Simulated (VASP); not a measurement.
# Al2C3 (Pm-3m) in VASP: notebook

Al2C3 is run at these levels: PBE; tasks: single point, relaxation of cell and atoms.

Everything below comes from runs of VASP 6.6.1. Logs are shortened: lines on timing, memory, paths and dates and some standing lists are left out, and cuts for length are marked.

### Step 1. The cell of the first run

The structure is cubic, space group Pm-3m (No. 221). The conventional cell has a = 4.103 Å, b = 4.103 Å, c = 4.103 Å, α = 90.00°, β = 90.00°, γ = 90.00°. Al (site symmetry m-3m) has 6 C at 2.05 Å within 2.7 Å. Within 3.8 Å of Al (site symmetry m-3m) lie 12 C at 2.90 Å and 8 Al at 3.55 Å. Within 2.7 Å of C (site symmetry 4/mmm) lie 2 Al at 2.05 Å.

The cell was generated, and may not be a known phase.

### Step 2. Single point, PBE

Contents of INCAR:

```
ALGO     = Normal         # electronic algorithm
EDIFF    = 1E-6           # SCF threshold, eV
ENCUT    = 600            # plane-wave cutoff, eV
GGA      = PE             # functional
GGA_COMPAT= False        
ISIF     = 2              # what is computed and relaxed
ISMEAR   = 0              # smearing method
LASPH    = True           # aspherical terms in the spheres
LCHARG   = False          # write CHGCAR
LREAL    = False          # projectors in reciprocal space
LWAVE    = False          # write WAVECAR
NBANDS   = 17             # bands
NELM     = 120            # most SCF steps
PREC     = Accurate       # precision mode
SIGMA    = 0.1            # smearing width, eV
```

Contents of KPOINTS:

```
k-points
0
Gamma
  4 4 4
```

Contents of POSCAR:

```
Al2C3
1.0
    4.1028754200      0.0000000000      0.0000000000
    0.0000000000      4.1028754200      0.0000000000
    0.0000000000      0.0000000000      4.1028754200
Al C
2 3
Direct
    0.0000000000      0.0000000000      0.0000000000
    0.5000000000      0.5000000000      0.5000000000
    0.5000000000      0.0000000000      0.0000000000
    0.0000000000      0.5000000000      0.0000000000
    0.0000000000      0.0000000000      0.5000000000
```

Potentials or basis: VASP PAW PBE potentials, release 64 (Al, C).

The run is started by

```
$ cat potpaw_PBE.64/Al/POTCAR potpaw_PBE.64/C/POTCAR > POTCAR
$ mpirun -np 1 vasp_std > vasp.out
```

OUTCAR:

```text
EDIFF = 1E-6
   ENCUT = 600
   GGA = PE
   ISIF = 2
   ISMEAR = 0
   LASPH = True
   LREAL = False
   NELM = 120
   PREC = Accurate

 ion  position               nearest neighbor table
   1  0.000  0.000  0.000-   3 2.05   4 2.05   5 2.05   5 2.05   4 2.05   3 2.05
   2  0.500  0.500  0.500-
   3  0.500  0.000  0.000-   1 2.05   1 2.05
   4  0.000  0.500  0.000-   1 2.05   1 2.05
   5  0.000  0.000  0.500-   1 2.05   1 2.05

  LATTYP: Found a simple cubic cell.
 ALAT       =     4.1028754200

  Lattice vectors:

 A1 = (   4.1028754200,   0.0000000000,   0.0000000000)
 A2 = (   0.0000000000,   4.1028754200,   0.0000000000)
 A3 = (   0.0000000000,   0.0000000000,   4.1028754200)

Analysis of symmetry for initial positions (statically):
=====================================================================
 Subroutine PRICEL returns:
 Original cell was already a primitive cell.

 Routine SETGRP: Setting up the symmetry group for a
 simple cubic supercell.

 Subroutine GETGRP returns: Found 48 space group operations
 (whereof 48 operations were pure point group operations)
 out of a pool of 48 trial point group operations.

The static configuration has the point symmetry O_h .

Analysis of symmetry for dynamics (positions and initial velocities):
=====================================================================
 Subroutine PRICEL returns:
 Original cell was already a primitive cell.

 Routine SETGRP: Setting up the symmetry group for a
 simple cubic supercell.

 Subroutine GETGRP returns: Found 48 space group operations
 (whereof 48 operations were pure point group operations)
 out of a pool of 48 trial point group operations.

The dynamic configuration has the point symmetry O_h .

 Subroutine INISYM returns: Found 48 space group operations
 (whereof 48 operations are pure point group operations),
 and found     1 'primitive' translations

----------------------------------------------------------------------------------------

                                     Primitive cell

  volume of cell :      69.0661

  direct lattice vectors                    reciprocal lattice vectors
     4.102875420  0.000000000  0.000000000     0.243731505  0.000000000  0.000000000
     0.000000000  4.102875420  0.000000000     0.000000000  0.243731505  0.000000000
     0.000000000  0.000000000  4.102875420     0.000000000  0.000000000  0.243731505

  length of vectors
     4.102875420  4.102875420  4.102875420     0.243731505  0.243731505  0.243731505

  position of ions in fractional coordinates (direct lattice)
     0.000000000  0.000000000  0.000000000
     0.500000000  0.500000000  0.500000000
     0.500000000  0.000000000  0.000000000
     0.000000000  0.500000000  0.000000000
     0.000000000  0.000000000  0.500000000

  ion indices of the primitive-cell ions
   primitive index   ion index
                 1           1
                 2           2
                 3           3
                 4           4
                 5           5

----------------------------------------------------------------------------------------

 KPOINTS: k-points

Automatic generation of k-mesh.
 Grid dimensions read from file:
 generate k-points for:    4    4    4

 Generating k-lattice:

  Cartesian coordinates                     Fractional coordinates (reciprocal lattice)
     0.060932876  0.000000000  0.000000000     0.250000000  0.000000000  0.000000000
     0.000000000  0.060932876  0.000000000     0.000000000  0.250000000  0.000000000
     0.000000000  0.000000000  0.060932876     0.000000000  0.000000000  0.250000000

  Length of vectors
     0.060932876  0.060932876  0.060932876

  Shift w.r.t. Gamma in fractional coordinates (k-lattice)
     0.000000000  0.000000000  0.000000000

 Subroutine IBZKPT returns following result:
 ===========================================

 Found     10 irreducible k-points:

 Following reciprocal coordinates:
            Coordinates               Weight
  0.000000  0.000000  0.000000      1.000000
  0.250000  0.000000  0.000000      6.000000
  0.500000  0.000000  0.000000      3.000000
  0.250000  0.250000  0.000000     12.000000
  0.500000  0.250000  0.000000     12.000000
  0.500000  0.500000  0.000000      3.000000
  0.250000  0.250000  0.250000      8.000000
  0.500000  0.250000  0.250000     12.000000
  0.500000  0.500000  0.250000      6.000000
  0.500000  0.500000  0.500000      1.000000
   k-points           NKPTS =     10   k-points in BZ     NKDIM =     10   number of bands    NBANDS=     17
   number of dos      NEDOS =    301   number of ions     NIONS =      5
   total plane-waves  NPLWV =  46656
   dimension x,y,z NGX =    36 NGY =   36 NGZ =   36
   dimension x,y,z NGXF=    72 NGYF=   72 NGZF=   72
   ions per type =               2   3
   NGX,Y,Z   is equivalent  to a cutoff of  14.59, 14.59, 14.59 a.u.
   NGXF,Y,Z  is equivalent  to a cutoff of  29.17, 29.17, 29.17 a.u.
 SYSTEM =  unknown system
   PREC   = accura    normal or accurate (medium, high low for compatibility)
   ISTART =      0    job   : 0-new  1-cont  2-samecut
   ICHARG =      2    charge: 1-file 2-atom 10-const
   ISPIN  =      1    spin polarized calculation?
   LNONCOLLINEAR =      F non collinear calculations
   LSORBIT =      F    spin-orbit coupling
   LASPH  =      T    aspherical Exc in radial PAW
   ENCUT  =  600.0 eV  44.10 Ry    6.64 a.u.   8.19  8.19  8.19*2*pi/ulx,y,z
   NELM   =    120;   NELMIN=  2; NELMDL= -5     # of ELM steps
   EDIFF  = 0.1E-05   stopping-criterion for ELM
   LREAL  =      F    real-space projection
   EDIFFG = 0.1E-04   stopping-criterion for IOM
   NSW    =      0    number of steps for IOM
   IBRION =     -1    ionic relax: 0-MD 1-quasi-New 2-CG
   NFREE  =      0    steps in history (QN), initial steepest desc. (CG)
   ISIF   =      2    stress and relaxation
   ISYM   =      2    0-nonsym 1-usesym 2-fastsym
   POTIM  = 0.5000    time-step for ionic-motion
   TEBEG  =    0.0;   TEEND  =   0.0 temperature during run
   PSTRESS=    0.0 pullay stress
   NELECT =      18.0000    total number of electrons
   NUPDOWN=      -1.0000    fix difference up-down
   EMIN   =  10.00;   EMAX   =-10.00  energy-range for DOS
   EFERMI =   0.00;   METHOD = LEGACY
   ISMEAR =     0;   SIGMA  =   0.10  broadening in eV -4-tet -1-fermi 0-gaus
   EFERMI_NEDOS =   21; number of points for ismear=-14 and -15
   IALGO  =     38    algorithm
   IMIX   =      4    mixing-type and parameters
     AMIX     =   0.40;   BMIX     =  1.00
     AMIX_MAG =   1.60;   BMIX_MAG =  1.00
  volume/ion in A,a.u.               =      13.81        93.22
  Fermi-wavevector in a.u.,A,eV,Ry     =   1.045709  1.976103 14.878058  1.093506
  Thomas-Fermi vector in A             =   2.180516
   LORBIT       =      0    0 simple, 1 ext, 2 COOP (PROOUT), +10 PAW based schemes
   GGA     = PE    functional components
   LHFCALC =     F    Hartree Fock is set to
   AEXX    =    0.0000 exact exchange contribution
   IVDW    =     0    specifies the selected vdW correction
   LEPSILON=     F    determine dielectric tensor
   LRPA    =     F    only Hartree local field effects (RPA)
 non-spin polarized calculation
 Gauss-broadening in eV      SIGMA  =   0.10
  energy-cutoff  :      600.00
  volume of cell :       69.07
 maximum number of plane-waves:      2325
 NGX is ok and might be reduce to    36

 number of electron      18.0000001 magnetization

 Free energy of the ion-electron system (eV)
  ---------------------------------------------------
  ext. energy  EPLUGINS =         0.00000000
  ---------------------------------------------------
  free energy    TOTEN  =       -23.92671039 eV

  energy without entropy =      -23.91163133  energy(sigma->0) =      -23.91917086

 E-fermi :   4.4838     XC(G=0): -10.0358

 val. band max:        4.4277414168   @ k =   0.2500   0.2500   0.0000
 cond. band min:       4.6086066051   @ k =   0.2500   0.2500   0.0000
 fundamental gap:      0.1808651883
 Fermi energy:         4.4837545608

 k-point     1 :       0.0000    0.0000    0.0000
  band No.  band energies     occupation
      1      -8.2809      2.00000
      2      -3.5104      2.00000
      3      -3.5104      2.00000
      4       0.2296      2.00000
      5       0.2296      2.00000
      6       0.2296      2.00000
[... 9 lines left out ...]
     16      11.7970      0.00000
     17      11.8721      0.00000

 k-point     2 :       0.2500    0.0000    0.0000
  band No.  band energies     occupation
      1      -7.8820      2.00000
      2      -4.5865      2.00000
      3      -3.4329      2.00000
      4       0.5666      2.00000
      5       0.5666      2.00000
      6       0.5846      2.00000
[... 9 lines left out ...]
     16      10.8791      0.00000
     17      12.5779      0.00000

 k-point     3 :       0.5000    0.0000    0.0000
  band No.  band energies     occupation
      1      -7.1382      2.00000
      2      -5.8494      2.00000
      3      -3.3511      2.00000
      4       1.0800      2.00000
      5       1.0800      2.00000
      6       1.2581      2.00000
[... 9 lines left out ...]
     16      10.3424      0.00000
     17      14.3429      0.00000

 k-point     4 :       0.2500    0.2500    0.0000
  band No.  band energies     occupation
      1      -7.4878      2.00000
      2      -4.6376      2.00000
      3      -4.0850      2.00000
      4      -0.2376      2.00000
      5       0.8997      2.00000
      6       1.8301      2.00000
[... 9 lines left out ...]
     16      10.7890      0.00000
     17      13.0588      0.00000
[... 63 lines left out ...]
      1      -6.3565      2.00000
      2      -5.4113      2.00000
      3      -4.3292      2.00000
      4      -0.8100      2.00000
      5       0.0798      2.00000
      6       1.3158      2.00000
[... 9 lines left out ...]
     16      11.1560      0.00000
     17      14.3848      0.00000

 k-point     9 :       0.5000    0.5000    0.2500
  band No.  band energies     occupation
      1      -5.4880      2.00000
      2      -5.1650      2.00000
      3      -5.1650      2.00000
      4      -1.2436      2.00000
      5      -0.4511      2.00000
      6       1.3838      2.00000
[... 9 lines left out ...]
     16      11.0138      0.00000
     17      14.9195      0.00000

 k-point    10 :       0.5000    0.5000    0.5000
  band No.  band energies     occupation
      1      -4.9711      2.00000
      2      -4.9711      2.00000
      3      -4.9711      2.00000
      4      -2.4855      2.00000
      5       0.4430      2.00000
      6       0.4430      2.00000
[... 9 lines left out ...]
     16      11.8029      0.00000
     17      14.1665      0.00000

------------------------ aborting loop because EDIFF is reached ----------------------------------------

  FORCE on cell =-STRESS in cart. coord.  units (eV):
  Direction    XX          YY          ZZ          XY          YZ          ZX
  --------------------------------------------------------------------------------------
  -------------------------------------------------------------------------------------
  Total       -5.6215446     -5.6215446     -5.6215446     -0.0000000     -0.0000000     -0.0000000
  in kB     -130.4071050   -130.4071050   -130.4071050     -0.0000000     -0.0000000     -0.0000000
  external PRESSURE =    -130.4071050 kB  Pullay stress =       0.0000000 kB

 VOLUME and BASIS-vectors are now :
 -----------------------------------------------------------------------------
  energy-cutoff  :      600.00
  volume of cell :       69.07
      direct lattice vectors                 reciprocal lattice vectors
     4.102875420  0.000000000  0.000000000     0.243731505  0.000000000  0.000000000
     0.000000000  4.102875420  0.000000000     0.000000000  0.243731505  0.000000000
     0.000000000  0.000000000  4.102875420     0.000000000  0.000000000  0.243731505

 POSITION                                       TOTAL-FORCE (eV/Angst)
 -----------------------------------------------------------------------------------
      0.00000      0.00000      0.00000         0.000000      0.000000      0.000000
      2.05144      2.05144      2.05144         0.000000      0.000000      0.000000
      2.05144      0.00000      0.00000         0.000000      0.000000      0.000000
      0.00000      2.05144      0.00000         0.000000      0.000000      0.000000
      0.00000      0.00000      2.05144         0.000000      0.000000      0.000000
 -----------------------------------------------------------------------------------
    total drift:                                0.000000      0.000000     -0.000000

  FREE ENERGIE OF THE ION-ELECTRON SYSTEM (eV)
  ---------------------------------------------------
  free  energy   TOTEN  =       -23.9267103923 eV

  energy  without entropy=      -23.9116313323  energy(sigma->0) =      -23.91917086
```

Run time: 20 s. Hardware: 1 thread of Intel Xeon 8481C, shared host; peak memory 0.2 GiB.

Results:

```yaml
Free_energy: -23.9267 eV
Pressure: -13.0 GPa
Band_gap_on_the_k_mesh: zero (bands 9 and 10 overlap by 1.42 eV)
```

Levels at points of the mesh, in eV from the Fermi level:
| k point | band 6 | band 7 | band 8 | band 9 | band 10 | band 11 | band 12 | band 13 |
| --- | --- | --- | --- | --- | --- | --- | --- | --- |
| (0.00, 0.00, 0.00) | -4.25 | -1.88 | 0.75 | 0.75 | 0.75 | 0.88 | 0.88 | 0.88 |
| (0.50, 0.00, 0.00) | -3.23 | -1.99 | -1.18 | -1.18 | -0.36 | 1.10 | 1.10 | 2.64 |
| (0.50, 0.50, 0.00) | -2.56 | -1.08 | -1.08 | -0.67 | -0.67 | 0.51 | 1.54 | 2.37 |
| (0.50, 0.50, 0.50) | -4.04 | -4.04 | -2.47 | 0.56 | 0.56 | 2.46 | 2.46 | 2.46 |

Caveat: the k points lie up to 0.38 Å⁻¹ apart, too coarse for converged energies and pressures of a metal.

### Step 3. Relaxation of cell and atoms, PBE

This run uses another cell than the first one, of 11.95 Å³/atom.

Contents of INCAR:

```
PREC = Accurate
ENCUT = 600
EDIFF = 1E-7
ISMEAR = 0
SIGMA = 0.1
LREAL = F
LASPH = T
NELM = 120
ALGO = Normal
ISIF = 3
LWAVE = F
LCHARG = F
GGA = PE
IBRION = 2
NSW = 100
EDIFFG = -0.01
GGA_COMPAT = F
NELMIN = 4
```

Contents of KPOINTS:

```
Automatic mesh
0
Gamma
  10 10 10
```

POSCAR, as its differences from that of step 2:

```diff
@@ -2,5 +2,5 @@
 1.0
-    4.1028754200      0.0000000000      0.0000000000
-    0.0000000000      4.1028754200      0.0000000000
-    0.0000000000      0.0000000000      4.1028754200
+    3.9093573551      0.0000000000      0.0000000000
+    0.0000000000      3.9093573551      0.0000000000
+    0.0000000000      0.0000000000      3.9093573551
 Al C
```

Potentials or basis: VASP PAW PBE potentials, release 64 (Al, C).

The run is started by

```
$ cat potpaw_PBE.64/Al/POTCAR potpaw_PBE.64/C/POTCAR > POTCAR
$ mpirun -np 1 vasp_std > vasp.out
```

It took 39 s on 1 thread of Intel Xeon 8481C, shared host; peak memory 0.2 GiB.

Results (log left out):

- Free energy: -24.4139 eV
- Relaxed volume: 11.87 Å³/atom
- Relaxed cell: a = 3.901 Å, b = 3.901 Å, c = 3.901 Å, α = 90.00°, β = 90.00°, γ = 90.00°
- Space group after relaxing (to 0.1 Å): Pm-3m (No. 221)
- Energy gained by relaxing: 0.2 meV/atom
- Ionic steps: 3
- Pressure after relaxing: 0.0 GPa
- Band gap on the k mesh: zero (bands 9 and 10 overlap by 1.74 eV)

Step by step:
| step | energy change (eV) | largest force (eV/Å) | pressure (GPa) | volume (Å³) |
| --- | --- | --- | --- | --- |
| 1 | 0.0000 | 0.0000 | -0.78 | 59.75 |
| 2 | -0.0009 | 0.0000 | 0.21 | 59.25 |
| 3 | -0.0010 | 0.0000 | 0.00 | 59.35 |

Final structure:
```yaml
crystal:
  lattice:
    - [3.90065, 0.00000, 0.00000]
    - [0.00000, 3.90065, 0.00000]
    - [0.00000, 0.00000, 3.90065]
  atoms:
    - { symbol: Al, position: [0.00000, 0.00000, 0.00000] }
    - { symbol: Al, position: [0.50000, 0.50000, 0.50000] }
    - { symbol: C, position: [0.50000, 0.00000, 0.00000] }
    - { symbol: C, position: [0.00000, 0.50000, 0.00000] }
    - { symbol: C, position: [0.00000, 0.00000, 0.50000] }
```

Levels at points of the mesh, in eV from the Fermi level:
```csv
k point,band 7,band 8,band 9,band 10,band 11,band 12
"(0.00, 0.00, 0.00)",-1.53,0.72,0.72,0.72,1.00,1.00
"(0.50, 0.00, 0.00)",-2.03,-1.60,-1.60,-0.70,1.20,1.20
"(0.50, 0.50, 0.00)",-1.22,-1.22,-1.02,-1.02,0.52,2.09
"(0.50, 0.50, 0.50)",-4.90,-2.44,0.59,0.59,2.80,2.80
```

[end of part 1 of 2]

The gap in the log of VASP goes by the Fermi energy; the results here count the filled bands.